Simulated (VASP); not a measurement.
# SiNi (P1) in VASP: single point with PBE

Aim: the single point of SiNi with PBE.

Program: VASP 6.6.1. These are calculated values, not measurements. Logs are shortened: lines on timing, memory, paths and dates and some standing lists are left out, and cuts for length are marked.

### 1 The cell of the first run

The typed cell holds 8 atoms: a = 5.154 Å, b = 3.375 Å, c = 5.620 Å, α = 90.00°, β = 90.00°, γ = 90.00°.

### 2 Single point, PBE (atom 1 (Si) moved -0.600 Å along Cartesian [1 1 0])

INCAR reads:

```
ALGO = Fast
EDIFF = 1E-6
ENCUT = 520
GGA = PE
ISIF = 2
ISMEAR = 0
LASPH = True
LCHARG = False
LREAL = False
LWAVE = False
NBANDS = 38
NELM = 60
PREC = Accurate
SIGMA = 0.15
```

KPOINTS reads:

```
k-points
0
Gamma
  8 12 8
```

POSCAR reads:

```
SiNi
1.0
    5.1540864066      0.0000000000      0.0000000000
    0.0000000000      3.3754900003      0.0000000000
    0.0000000000      0.0000000000      5.6197139660
Si Ni
4 4
Direct
    0.2389309825      0.6243103761      0.0840781310
    0.1787529608      0.2500000000      0.5840781310
    0.8212470392      0.7500000000      0.4159218690
    0.6787529608      0.2500000000      0.9159218690
    0.0082175761      0.2500000000      0.1884869335
    0.4917824239      0.7500000000      0.6884869335
    0.5082175761      0.2500000000      0.3115130665
    0.9917824239      0.7500000000      0.8115130665
```

Potentials or basis: VASP PAW PBE potentials, release 64 (Si, Ni).

Started as:

```console
$ cat potpaw_PBE.64/Si/POTCAR potpaw_PBE.64/Ni/POTCAR > POTCAR
$ mpirun -np 1 vasp_std > vasp.out
```

OUTCAR:

```text
EDIFF = 1E-6
   ENCUT = 520
   GGA = PE
   ISIF = 2
   ISMEAR = 0
   LASPH = True
   LREAL = False
   NELM = 60
   PREC = Accurate

 ion  position               nearest neighbor table
   1  0.239  0.624  0.084-   5 1.83   8 2.04   7 2.27   5 2.49   6 2.61   4 2.76   7 2.83   3 2.88
                             2 3.10   2 3.10
   2  0.179  0.250  0.584-   7 2.29   8 2.33   8 2.33   5 2.39   6 2.41   6 2.41   3 2.67   3 2.67
                             1 3.10   1 3.10
   3  0.821  0.750  0.416-   6 2.29   5 2.33   5 2.33   8 2.39   7 2.41   7 2.41   2 2.67   2 2.67
                             1 2.88
   4  0.679  0.250  0.916-   5 2.29   6 2.33   6 2.33   7 2.39   8 2.41   8 2.41   1 2.76
   5  0.008  0.250  0.188-   1 1.83   4 2.29   3 2.33   3 2.33   2 2.39   1 2.49   7 2.67   7 2.67
                             8 2.71   8 2.71
   6  0.492  0.750  0.688-   3 2.29   4 2.33   4 2.33   2 2.41   2 2.41   1 2.61   8 2.67   8 2.67
                             7 2.71   7 2.71
   7  0.508  0.250  0.312-   1 2.27   2 2.29   4 2.39   3 2.41   3 2.41   5 2.67   5 2.67   6 2.71
                             6 2.71   1 2.83
   8  0.992  0.750  0.812-   1 2.04   2 2.33   2 2.33   3 2.39   4 2.41   4 2.41   6 2.67   6 2.67
                             5 2.71   5 2.71

  LATTYP: Found a simple orthorhombic cell.
 ALAT       =     3.3754900003
 B/A-ratio  =     1.5269150275
 C/A-ratio  =     1.6648587214

  Lattice vectors:

 A1 = (   0.0000000000,  -3.3754900003,   0.0000000000)
 A2 = (   5.1540864066,   0.0000000000,   0.0000000000)
 A3 = (   0.0000000000,   0.0000000000,   5.6197139660)

Analysis of symmetry for initial positions (statically):
=====================================================================
 Subroutine PRICEL returns:
 Original cell was already a primitive cell.

 Routine SETGRP: Setting up the symmetry group for a
 simple orthorhombic supercell.

 Subroutine GETGRP returns: Found  1 space group operations
 (whereof  1 operations were pure point group operations)
 out of a pool of  8 trial point group operations.

The static configuration has the point symmetry C_1 .

Analysis of symmetry for dynamics (positions and initial velocities):
=====================================================================
 Subroutine PRICEL returns:
 Original cell was already a primitive cell.

[... 123 lines left out ...]
   IBRION =     -1    ionic relax: 0-MD 1-quasi-New 2-CG
   NFREE  =      0    steps in history (QN), initial steepest desc. (CG)
   ISIF   =      2    stress and relaxation
   ISYM   =      2    0-nonsym 1-usesym 2-fastsym
   POTIM  = 0.5000    time-step for ionic-motion
   TEBEG  =    0.0;   TEEND  =   0.0 temperature during run
   PSTRESS=    0.0 pullay stress
   NELECT =      56.0000    total number of electrons
   NUPDOWN=      -1.0000    fix difference up-down
   EMIN   =  10.00;   EMAX   =-10.00  energy-range for DOS
   EFERMI =   0.00;   METHOD = LEGACY
   ISMEAR =     0;   SIGMA  =   0.15  broadening in eV -4-tet -1-fermi 0-gaus
   EFERMI_NEDOS =   21; number of points for ismear=-14 and -15
   IALGO  =     68    algorithm
   IMIX   =      4    mixing-type and parameters
     AMIX     =   0.40;   BMIX     =  1.00
     AMIX_MAG =   1.60;   BMIX_MAG =  1.00
  volume/ion in A,a.u.               =      12.22        82.47
  Fermi-wavevector in a.u.,A,eV,Ry     =   1.359575  2.569225 25.149621  1.848445
  Thomas-Fermi vector in A             =   2.486311
   LORBIT       =      0    0 simple, 1 ext, 2 COOP (PROOUT), +10 PAW based schemes
   GGA     = PE    functional components
   LHFCALC =     F    Hartree Fock is set to
   AEXX    =    0.0000 exact exchange contribution
   IVDW    =     0    specifies the selected vdW correction
   LEPSILON=     F    determine dielectric tensor
   LRPA    =     F    only Hartree local field effects (RPA)
 non-spin polarized calculation
 RMM-DIIS sequential band-by-band and
 Gauss-broadening in eV      SIGMA  =   0.15
  energy-cutoff  :      520.00
  volume of cell :       97.77
 maximum number of plane-waves:      2672
 NGX is ok and might be reduce to    40

 number of electron      55.9999989 magnetization

 Free energy of the ion-electron system (eV)
  ---------------------------------------------------
  ext. energy  EPLUGINS =         0.00000000
  ---------------------------------------------------
  free energy    TOTEN  =       -45.36138463 eV

  energy without entropy =      -45.33432740  energy(sigma->0) =      -45.34785601

 E-fermi :  10.2774     XC(G=0): -12.1340

 val. band max:       10.2756728856   @ k =   0.5000   0.3333  -0.2500
 cond. band min:      10.2779759035   @ k =  -0.3750   0.4167   0.0000
 fundamental gap:      0.0023030179
 Fermi energy:        10.2774050787

 k-point     1 :       0.0000    0.0000    0.0000
  band No.  band energies     occupation
      1      -2.6661      2.00000
      2       1.0800      2.00000
      3       1.6676      2.00000
      4       2.4315      2.00000
      5       3.4535      2.00000
      6       4.1372      2.00000
[... 973 lines left out ...]
     37      15.9285      0.00000
     38      17.3525      0.00000

 [... further k-points ...]

------------------------ aborting loop because EDIFF is reached ----------------------------------------

  FORCE on cell =-STRESS in cart. coord.  units (eV):
  Direction    XX          YY          ZZ          XY          YZ          ZX
  --------------------------------------------------------------------------------------
  -------------------------------------------------------------------------------------
  Total        7.3480401      6.8132971      5.2025172      5.7414025     -4.6540813     -0.2564181
  in kB      120.4146609    111.6516586     85.2552968     94.0861826    -76.2679040     -4.2020046
  external PRESSURE =     105.7738721 kB  Pullay stress =       0.0000000 kB

 VOLUME and BASIS-vectors are now :
 -----------------------------------------------------------------------------
  energy-cutoff  :      520.00
  volume of cell :       97.77
      direct lattice vectors                 reciprocal lattice vectors
     5.154086407  0.000000000  0.000000000     0.194020806  0.000000000  0.000000000
     0.000000000  3.375490000  0.000000000     0.000000000  0.296253285  0.000000000
     0.000000000  0.000000000  5.619713966     0.000000000  0.000000000  0.177945000

 POSITION                                       TOTAL-FORCE (eV/Angst)
 -----------------------------------------------------------------------------------
      1.23147      2.10735      0.47250         7.740995      5.909442     -0.780081
      0.92131      0.84387      3.28235         0.301274     -0.070556     -0.052091
      4.23278      2.53162      2.33736        -0.723976     -0.250004      0.235326
      3.49835      0.84387      5.14722        -0.706098      0.007837      0.081035
      0.04235      0.84387      1.05924        -4.954633     -5.396932      2.122948
      2.53469      2.53162      3.86910        -0.075421     -0.079145      0.144029
      2.61940      0.84387      1.75061         0.072754     -0.462711     -0.040087
      5.11173      2.53162      4.56047        -1.654894      0.342070     -1.711080
 -----------------------------------------------------------------------------------
    total drift:                                0.000138      0.000312      0.000128

  FREE ENERGIE OF THE ION-ELECTRON SYSTEM (eV)
  ---------------------------------------------------
  free  energy   TOTEN  =       -45.3613846280 eV

  energy  without entropy=      -45.3343273996  energy(sigma->0) =      -45.34785601
```

stdout:

```text
POSCAR found type information on POSCAR SiNi
 POSCAR found :  2 types and       8 ions
 scaLAPACK will be used
 LDA part: xc-table for (Slater+PW92), standard interpolation
 POSCAR, INCAR and KPOINTS ok, starting setup
 FFT: planning ... GRIDC
 FFT: planning ... GRID_SOFT
 FFT: planning ... GRID
 WAVECAR not read
 entering main loop
```

Wall time 38 min (1 thread of Oxide Virtual Turin-like, shared host); peak memory 1 GiB.

What came out:

- Free energy: -45.3614 eV
- Pressure: 10.6 GPa
- Largest force: 9.770 eV/Å
- Band gap on the k mesh: zero (bands 28 and 29 overlap by 1.94 eV)

Forces on the atoms (eV/Å):
```
Si   7.741  5.909 -0.780
Si   0.301 -0.071 -0.052
Si  -0.724 -0.250  0.235
Si  -0.706  0.008  0.081
Ni  -4.955 -5.397  2.123
Ni  -0.075 -0.079  0.144
Ni   0.073 -0.463 -0.040
Ni  -1.655  0.342 -1.711
```

Caveat: the cell differs from its parent crystal (atom 1 (Si) moved -0.600 Å along Cartesian [1 1 0]); the cell stands under pressure; forces of over 1 eV/Å act on the atoms, so gaps and moduli don't describe the material at rest. Spin polarisation is off, so any magnetic state and its effect on volume and gap are missing.
